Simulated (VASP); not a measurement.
# BP (F-43m) in VASP: further runs

The runs below take BP through single point, with r2SCAN.

Everything below comes from runs of VASP 6.6.1. Logs are shortened: lines on timing, memory, paths and dates and some standing lists are left out, and cuts for length are marked.

## (1) The cell of the first run

It takes space group F-43m (No. 216, cubic). Conventional cell: a = 4.411 Å, b = 4.411 Å, c = 4.411 Å, α = 90.00°, β = 90.00°, γ = 90.00°. B (site symmetry -43m) has 4 P at 1.91 Å within 2.5 Å. Within 2.5 Å of P (site symmetry -43m) lie 4 B at 1.91 Å.

## (2) Single point, r2SCAN (10.73 Å³/atom)

POSCAR

```
BP
1.0
    0.0000000000      2.2053451635      2.2053451635
    2.2053451635      0.0000000000      2.2053451635
    2.2053451635      2.2053451635      0.0000000000
B P
1 1
Direct
    0.0000000000      0.0000000000      0.0000000000
    0.2500000000      0.2500000000      0.2500000000
```

INCAR.step1

```
SYSTEM = BP
  PREC = Accurate
  ENCUT = 550
  ISMEAR = 0
  SIGMA = 0.01
  LREAL = .FALSE.
  LASPH = .TRUE.
  NELM = 120
  NBANDS = 11
  GGA = PE
  ALGO = Normal
  EDIFF = 1E-5
  LWAVE = .TRUE.
  LCHARG = .FALSE.
  GGA_COMPAT = .FALSE.
```

INCAR.step2

```
SYSTEM = BP
  PREC = Accurate
  ENCUT = 550
  EDIFF = 1E-6
  ISMEAR = 0
  SIGMA = 0.01
  LREAL = .FALSE.
  LASPH = .TRUE.
  NELM = 120
  ALGO = Normal
  ISIF = 2
  LWAVE = .FALSE.
  LCHARG = .FALSE.
  METAGGA = R2SCAN
  LMIXTAU = .TRUE.
  NBANDS = 11
  ISTART = 1
  GGA_COMPAT = .FALSE.
```

KPOINTS

```
regular mesh
0
G
  10 10 10
  0 0 0
```

Potentials or basis: VASP PAW PBE potentials, release 64 (B, P).

Command:

```bash
$ cat potpaw_PBE.64/B/POTCAR potpaw_PBE.64/P/POTCAR > POTCAR
$ cp INCAR.step1 INCAR
$ mpirun -np 1 vasp_std > vasp.out
$ cp INCAR.step2 INCAR
$ mpirun -np 1 vasp_std > vasp.out
```

OUTCAR:

```text
SYSTEM = BP
   PREC = Accurate
   ENCUT = 550
   EDIFF = 1E-6
   ISMEAR = 0
   LREAL = .FALSE.
   LASPH = .TRUE.
   NELM = 120
   ISIF = 2
   METAGGA = R2SCAN
   ISTART = 1

 ion  position               nearest neighbor table
   1  0.000  0.000  0.000-   2 1.91   2 1.91   2 1.91   2 1.91
   2  0.250  0.250  0.250-   1 1.91   1 1.91   1 1.91   1 1.91

  LATTYP: Found a face centered cubic cell.
 ALAT       =     4.4106903270

  Lattice vectors:

 A1 = (   0.0000000000,   2.2053451635,   2.2053451635)
 A2 = (   2.2053451635,   0.0000000000,   2.2053451635)
 A3 = (   2.2053451635,   2.2053451635,   0.0000000000)

Analysis of symmetry for initial positions (statically):
=====================================================================
 Subroutine PRICEL returns:
 Original cell was already a primitive cell.

 Routine SETGRP: Setting up the symmetry group for a
 face centered cubic supercell.

 Subroutine GETGRP returns: Found 24 space group operations
 (whereof 24 operations were pure point group operations)
 out of a pool of 48 trial point group operations.

The static configuration has the point symmetry T_d .

Analysis of symmetry for dynamics (positions and initial velocities):
=====================================================================
 Subroutine PRICEL returns:
 Original cell was already a primitive cell.

 Routine SETGRP: Setting up the symmetry group for a
 face centered cubic supercell.

 Subroutine GETGRP returns: Found 24 space group operations
 (whereof 24 operations were pure point group operations)
 out of a pool of 48 trial point group operations.

The dynamic configuration has the point symmetry T_d .

 Subroutine INISYM returns: Found 24 space group operations
 (whereof 24 operations are pure point group operations),
 and found     1 'primitive' translations

----------------------------------------------------------------------------------------

                                     Primitive cell

  volume of cell :      21.4516

  direct lattice vectors                    reciprocal lattice vectors
     0.000000000  2.205345164  2.205345164    -0.226721879  0.226721879  0.226721879
     2.205345164  0.000000000  2.205345164     0.226721879 -0.226721879  0.226721879
     2.205345164  2.205345164  0.000000000     0.226721879  0.226721879 -0.226721879

  length of vectors
     3.118829040  3.118829040  3.118829040     0.392693814  0.392693814  0.392693814

  position of ions in fractional coordinates (direct lattice)
     0.000000000  0.000000000  0.000000000
     0.250000000  0.250000000  0.250000000

  ion indices of the primitive-cell ions
   primitive index   ion index
                 1           1
                 2           2

----------------------------------------------------------------------------------------

 KPOINTS: regular mesh

Automatic generation of k-mesh.
 Grid dimensions read from file:
 generate k-points for:   10   10   10

 Generating k-lattice:

  Cartesian coordinates                     Fractional coordinates (reciprocal lattice)
    -0.022672188  0.022672188  0.022672188     0.100000000  0.000000000  0.000000000
     0.022672188 -0.022672188  0.022672188     0.000000000  0.100000000  0.000000000
     0.022672188  0.022672188 -0.022672188     0.000000000  0.000000000  0.100000000

  Length of vectors
     0.039269381  0.039269381  0.039269381

  Shift w.r.t. Gamma in fractional coordinates (k-lattice)
     0.000000000  0.000000000  0.000000000

 Subroutine IBZKPT returns following result:
 ===========================================

 Found     47 irreducible k-points:

 Following reciprocal coordinates:
            Coordinates               Weight
  0.000000  0.000000  0.000000      1.000000
  0.100000  0.000000  0.000000      8.000000
  0.200000  0.000000  0.000000      8.000000
  0.300000  0.000000  0.000000      8.000000
  0.400000  0.000000  0.000000      8.000000
  0.500000  0.000000  0.000000      4.000000
[... 16 lines left out ...]
  0.300000  0.300000  0.000000      6.000000
  0.400000  0.300000  0.000000     24.000000
 [... further k-points ...]
   k-points           NKPTS =     47   k-points in BZ     NKDIM =     47   number of bands    NBANDS=     11
   number of dos      NEDOS =    301   number of ions     NIONS =      2
   total plane-waves  NPLWV =  13824
   dimension x,y,z NGX =    24 NGY =   24 NGZ =   24
   dimension x,y,z NGXF=    48 NGYF=   48 NGZF=   48
   ions per type =               1   1
   NGX,Y,Z   is equivalent  to a cutoff of  12.79, 12.79, 12.79 a.u.
   NGXF,Y,Z  is equivalent  to a cutoff of  25.59, 25.59, 25.59 a.u.
 SYSTEM =  BP
   PREC   = accura    normal or accurate (medium, high low for compatibility)
   ISTART =      1    job   : 0-new  1-cont  2-samecut
   ICHARG =      0    charge: 1-file 2-atom 10-const
   ISPIN  =      1    spin polarized calculation?
   LNONCOLLINEAR =      F non collinear calculations
   LSORBIT =      F    spin-orbit coupling
   LASPH  =      T    aspherical Exc in radial PAW
   ENCUT  =  550.0 eV  40.42 Ry    6.36 a.u.   5.96  5.96  5.96*2*pi/ulx,y,z
   NELM   =    120;   NELMIN=  2; NELMDL=  0     # of ELM steps
   EDIFF  = 0.1E-05   stopping-criterion for ELM
   LREAL  =      F    real-space projection
   EDIFFG = 0.1E-04   stopping-criterion for IOM
   NSW    =      0    number of steps for IOM
   IBRION =     -1    ionic relax: 0-MD 1-quasi-New 2-CG
   NFREE  =      0    steps in history (QN), initial steepest desc. (CG)
   ISIF   =      2    stress and relaxation
   ISYM   =      2    0-nonsym 1-usesym 2-fastsym
   POTIM  = 0.5000    time-step for ionic-motion
   TEBEG  =    0.0;   TEEND  =   0.0 temperature during run
   PSTRESS=    0.0 pullay stress
   NELECT =       8.0000    total number of electrons
   NUPDOWN=      -1.0000    fix difference up-down
   EMIN   =  10.00;   EMAX   =-10.00  energy-range for DOS
   EFERMI =   0.00;   METHOD = LEGACY
   ISMEAR =     0;   SIGMA  =   0.01  broadening in eV -4-tet -1-fermi 0-gaus
   EFERMI_NEDOS =   21; number of points for ismear=-14 and -15
   IALGO  =     38    algorithm
   IMIX   =      4    mixing-type and parameters
     AMIX     =   0.40;   BMIX     =  1.00
     AMIX_MAG =   1.60;   BMIX_MAG =  1.00
  volume/ion in A,a.u.               =      10.73        72.38
  Fermi-wavevector in a.u.,A,eV,Ry     =   1.178379  2.226813 18.892732  1.388577
  Thomas-Fermi vector in A             =   2.314709
   LORBIT       =      0    0 simple, 1 ext, 2 COOP (PROOUT), +10 PAW based schemes
   METAGGA = R2SCAN    functional components
   LHFCALC =     F    Hartree Fock is set to
   AEXX    =    0.0000 exact exchange contribution
   IVDW    =     0    specifies the selected vdW correction
   LEPSILON=     F    determine dielectric tensor
   LRPA    =     F    only Hartree local field effects (RPA)
 non-spin polarized calculation
 Gauss-broadening in eV      SIGMA  =   0.01
  energy-cutoff  :      550.00
  volume of cell :       21.45
 maximum number of plane-waves:       637
   NGX = 11   NGY = 11   NGZ = 11

 number of electron       8.0000000 magnetization

 Free energy of the ion-electron system (eV)
  ---------------------------------------------------
  ext. energy  EPLUGINS =         0.00000000
  ---------------------------------------------------
  free energy    TOTEN  =       -17.22522097 eV

  energy without entropy =      -17.22522097  energy(sigma->0) =      -17.22522097

 E-fermi :   8.5546     XC(G=0): -11.8919

 val. band max:        8.4344872918   @ k =   0.0000   0.0000   0.0000
 cond. band min:       9.7645073248   @ k =   0.4000   0.4000   0.0000
 fundamental gap:      1.3300200330
 Fermi energy:         8.5546388808

 k-point     1 :       0.0000    0.0000    0.0000
  band No.  band energies     occupation
      1      -8.6331      2.00000
      2       8.4345      2.00000
      3       8.4345      2.00000
      4       8.4345      2.00000
      5      12.2216      0.00000
      6      12.2216      0.00000
      7      12.2216      0.00000
      8      17.8479      0.00000
      9      21.3311      0.00000
     10      21.3311      0.00000
     11      21.5278      0.00000

 k-point     2 :       0.1000    0.0000    0.0000
  band No.  band energies     occupation
      1      -8.4303      2.00000
      2       6.9981      2.00000
      3       8.1004      2.00000
      4       8.1004      2.00000
      5      12.6878      0.00000
      6      12.6878      0.00000
      7      12.7968      0.00000
      8      18.2942      0.00000
      9      20.6028      0.00000
     10      20.6028      0.00000
     11      22.1677      0.00000

 k-point     3 :       0.2000    0.0000    0.0000
  band No.  band energies     occupation
      1      -7.8287      2.00000
      2       4.4011      2.00000
      3       7.4716      2.00000
      4       7.4716      2.00000
      5      13.2009      0.00000
      6      13.4856      0.00000
      7      13.4856      0.00000
      8      19.2579      0.00000
      9      19.9740      0.00000
     10      19.9740      0.00000
     11      23.0557      0.00000

 k-point     4 :       0.3000    0.0000    0.0000
  band No.  band energies     occupation
      1      -6.8567      2.00000
      2       1.7659      2.00000
      3       6.9254      2.00000
      4       6.9254      2.00000
      5      13.2216      0.00000
      6      13.7794      0.00000
      7      13.7794      0.00000
      8      19.8336      0.00000
      9      20.7191      0.00000
     10      20.7191      0.00000
     11      23.4627      0.00000
[... 239 lines left out ...]
 k-point    22 :      -0.2000    0.2000    0.0000
  band No.  band energies     occupation
      1      -6.5271      2.00000
      2       2.6815      2.00000
      3       3.7114      2.00000
      4       7.0439      2.00000
      5      13.4933      0.00000
      6      14.3656      0.00000
      7      15.6703      0.00000
      8      18.0591      0.00000
      9      18.4875      0.00000
     10      23.7002      0.00000
     11      26.5160      0.00000

 k-point    23 :       0.3000    0.3000    0.0000
  band No.  band energies     occupation
      1      -6.2445      2.00000
      2       3.2333      2.00000
      3       4.7729      2.00000
      4       4.7729      2.00000
      5      10.1155      0.00000
      6      12.6377      0.00000
      7      18.5055      0.00000
      8      18.5055      0.00000
      9      23.6648      0.00000
     10      23.8844      0.00000
     11      27.3192      0.00000

 k-point    24 :       0.4000    0.3000    0.0000
  band No.  band energies     occupation
      1      -5.3013      2.00000
      2       1.7207      2.00000
      3       3.8442      2.00000
      4       4.4419      2.00000
      5      10.4128      0.00000
      6      12.3593      0.00000
      7      19.1585      0.00000
      8      19.2721      0.00000
      9      24.5718      0.00000
     10      24.9873      0.00000
     11      27.9413      0.00000

 [... further k-points ...]

------------------------ aborting loop because EDIFF is reached ----------------------------------------

  FORCE on cell =-STRESS in cart. coord.  units (eV):
  Direction    XX          YY          ZZ          XY          YZ          ZX
  --------------------------------------------------------------------------------------
  -------------------------------------------------------------------------------------
  Total        2.1585979      2.1585979      2.1585979      0.0000000      0.0000000     -0.0000000
  in kB      161.2213750    161.2213750    161.2213750      0.0000000      0.0000000     -0.0000000
  external PRESSURE =     161.2213750 kB  Pullay stress =       0.0000000 kB

 VOLUME and BASIS-vectors are now :
 -----------------------------------------------------------------------------
  energy-cutoff  :      550.00
  volume of cell :       21.45
      direct lattice vectors                 reciprocal lattice vectors
     0.000000000  2.205345164  2.205345164    -0.226721879  0.226721879  0.226721879
     2.205345164  0.000000000  2.205345164     0.226721879 -0.226721879  0.226721879
     2.205345164  2.205345164  0.000000000     0.226721879  0.226721879 -0.226721879

 POSITION                                       TOTAL-FORCE (eV/Angst)
 -----------------------------------------------------------------------------------
      0.00000      0.00000      0.00000        -0.000000     -0.000000     -0.000000
      1.10267      1.10267      1.10267         0.000000      0.000000      0.000000
 -----------------------------------------------------------------------------------
    total drift:                                0.000000      0.000000      0.000000

  FREE ENERGIE OF THE ION-ELECTRON SYSTEM (eV)
  ---------------------------------------------------
  free  energy   TOTEN  =       -17.2252209687 eV

  energy  without entropy=      -17.2252209687  energy(sigma->0) =      -17.22522097
```

It took 18 s on 1 thread of Intel Xeon 8481C, shared host; peak memory 0.14 GiB.

Results:

| Item | Value |
| --- | --- |
| Free energy | -17.2252 eV |
| Pressure | 16.1 GPa |
| Band gap on the k mesh | 1.33 eV (least direct gap 3.79 eV) |

Levels at points of the mesh, in eV from the valence-band top:
| k point | band 1 | band 2 | band 3 | band 4 | band 5 | band 6 | band 7 | band 8 | band 9 |
| --- | --- | --- | --- | --- | --- | --- | --- | --- | --- |
| (0.00, 0.00, 0.00) | -17.07 | 0.00 | 0.00 | 0.00 | 3.79 | 3.79 | 3.79 | 9.41 | 12.90 |
| (0.50, 0.00, 0.00) | -13.23 | -10.15 | -1.97 | -1.97 | 4.69 | 5.08 | 5.08 | 11.25 | 16.08 |
| (0.50, 0.50, 0.00) | -11.43 | -9.59 | -4.67 | -4.67 | 1.36 | 1.84 | 13.92 | 13.92 | 17.55 |

Caveat: the cell stands under pressure; the PAW data sets were made with another functional, which shifts forces and pressure a little. A k mesh can miss the band edges.

## (3) Single point, r2SCAN (10.26 Å³/atom)

This run uses another cell than the first one, of 10.26 Å³/atom.

POSCAR

```
BP
1.0
    0.0000000000      2.1729089052      2.1729089052
    2.1729089052      0.0000000000      2.1729089052
    2.1729089052      2.1729089052      0.0000000000
B P
1 1
Direct
    0.0000000000      0.0000000000      0.0000000000
    0.2500000000      0.2500000000      0.2500000000
```

INCAR.step1

```
SYSTEM = BP
PREC     = Accurate       ! precision mode
ENCUT    = 550            ! plane-wave cutoff, eV
ISMEAR   = 0              ! smearing method
SIGMA    = 0.01           ! smearing width, eV
LREAL    = .FALSE.        ! projectors in reciprocal space
LASPH    = .TRUE.         ! aspherical terms in the spheres
NELM     = 120            ! most SCF steps
NBANDS   = 11             ! bands
GGA      = PE             ! functional
ALGO     = Normal         ! electronic algorithm
EDIFF    = 1E-5           ! SCF threshold, eV
LWAVE    = .TRUE.         ! write WAVECAR
LCHARG   = .FALSE.        ! write CHGCAR
GGA_COMPAT= .FALSE.
```

INCAR.step2

```
SYSTEM = BP
PREC     = Accurate       ! precision mode
ENCUT    = 550            ! plane-wave cutoff, eV
EDIFF    = 1E-6           ! SCF threshold, eV
ISMEAR   = 0              ! smearing method
SIGMA    = 0.01           ! smearing width, eV
LREAL    = .FALSE.        ! projectors in reciprocal space
LASPH    = .TRUE.         ! aspherical terms in the spheres
NELM     = 120            ! most SCF steps
ALGO     = Normal         ! electronic algorithm
ISIF     = 2              ! what is computed and relaxed
LWAVE    = .FALSE.        ! write WAVECAR
LCHARG   = .TRUE.         ! write CHGCAR
METAGGA  = R2SCAN         ! meta-GGA
LMIXTAU  = .TRUE.       
LELF     = .TRUE.         ! ELF
LVHAR    = .TRUE.       
NBANDS   = 11             ! bands
ISTART   = 1            
GGA_COMPAT= .FALSE.
```

KPOINTS

```
Automatic mesh
0
G
  10 10 10
  0 0 0
```

Potentials or basis: VASP PAW PBE potentials, release 64 (B, P).

Command:

```bash
$ cat potpaw_PBE.64/B/POTCAR potpaw_PBE.64/P/POTCAR > POTCAR
$ cp INCAR.step1 INCAR
$ mpirun -np 1 vasp_std > vasp.out
$ cp INCAR.step2 INCAR
$ mpirun -np 1 vasp_std > vasp.out
```

Wall time 24 s (1 thread of Intel Xeon 8481C, shared host); peak memory 0.14 GiB.

The run converged. Its results:

* Free energy: -17.0999 eV
* Pressure: 27.0 GPa
* Band gap on the k mesh: 1.27 eV (least direct gap 3.88 eV)

Levels at points of the mesh, in eV from the valence-band top:
```tsv
k point	band 1	band 2	band 3	band 4	band 5	band 6	band 7	band 8
(0.00, 0.00, 0.00)	-17.50	0.00	0.00	0.00	3.88	3.88	3.88	10.16
(0.50, 0.00, 0.00)	-13.47	-10.50	-2.02	-2.02	4.99	5.11	5.11	11.42
(0.50, 0.50, 0.00)	-11.61	-9.84	-4.84	-4.84	1.27	1.81	14.38	14.38
```

Caveat: the cell stands under pressure; the PAW data sets were made with another functional, which shifts forces and pressure a little.

## (4) Single point, r2SCAN (11.19 Å³/atom)

This run uses another cell than the first one, of 11.19 Å³/atom.

POSCAR

```
BP
1.0
    0.0000000000      2.2368543514      2.2368543514
    2.2368543514      0.0000000000      2.2368543514
    2.2368543514      2.2368543514      0.0000000000
B P
1 1
Direct
    0.0000000000      0.0000000000      0.0000000000
    0.2500000000      0.2500000000      0.2500000000
```

INCAR.step1

```
PREC = Accurate
ENCUT = 550
ISMEAR = 0
SIGMA = 0.01
LREAL = False
LASPH = True
NELM = 120
NBANDS = 11
GGA = PE
ALGO = Normal
EDIFF = 1E-5
LWAVE = True
LCHARG = False
GGA_COMPAT = False
```

INCAR.step2

```
PREC = Accurate
ENCUT = 550
EDIFF = 1E-6
ISMEAR = 0
SIGMA = 0.01
LREAL = False
LASPH = True
NELM = 120
ALGO = Normal
ISIF = 2
LWAVE = False
LCHARG = False
METAGGA = R2SCAN
LMIXTAU = True
NBANDS = 11
ISTART = 1
GGA_COMPAT = False
```

KPOINTS

```
Automatic mesh
0
Gamma
  10 10 10
```

Command:

```bash
$ cat potpaw_PBE.64/B/POTCAR potpaw_PBE.64/P/POTCAR > POTCAR
$ cp INCAR.step1 INCAR
$ mpirun -np 1 vasp_std > vasp.out
$ cp INCAR.step2 INCAR
$ mpirun -np 1 vasp_std > vasp.out
```

It took 18 s on 1 thread of Intel Xeon 8481C, shared host; peak memory 0.14 GiB.

The run converged. Its results:

| Property | Result |
| --- | --- |
| Free energy | -17.2927 eV |
| Pressure | 7.1 GPa |
| Band gap on the k mesh | 1.39 eV (least direct gap 3.71 eV) |

Levels at points of the mesh, in eV from the valence-band top:
| k point | band 2 | band 3 | band 4 | band 5 | band 6 | band 7 |
| --- | --- | --- | --- | --- | --- | --- |
| (0.00, 0.00, 0.00) | 0.00 | 0.00 | 0.00 | 3.71 | 3.71 | 3.71 |
| (0.50, 0.00, 0.00) | -9.82 | -1.92 | -1.92 | 4.41 | 5.06 | 5.06 |
| (0.50, 0.50, 0.00) | -9.36 | -4.51 | -4.51 | 1.45 | 1.87 | 13.49 |

Caveat: the cell stands under pressure; the PAW data sets were made with another functional, which shifts forces and pressure a little. A k mesh can miss the band edges.

## (5) Summary

| cell | gap on the mesh (eV) | pressure (GPa) |
| --- | --- | --- |
| a = 3.119 Å, angles 60.0°, 2 atoms | 1.33 | 16.1 |
| a = 3.073 Å, angles 60.0°, 2 atoms | 1.27 | 27.0 |
| a = 3.163 Å, angles 60.0°, 2 atoms | 1.39 | 7.1 |

Alike in all rows: task single point; level r2SCAN; potentials or basis VASP PAW PBE potentials, release 64 (B, P); no spin polarisation; k mesh 10 × 10 × 10; cutoff (eV) 550; smearing gaussian 0.01 eV.

Caveats: the cell stands under pressure; the PAW data sets were made with another functional, which shifts forces and pressure a little.

Total energies depend on the potentials used, so only differences within one code and one set of settings carry meaning.
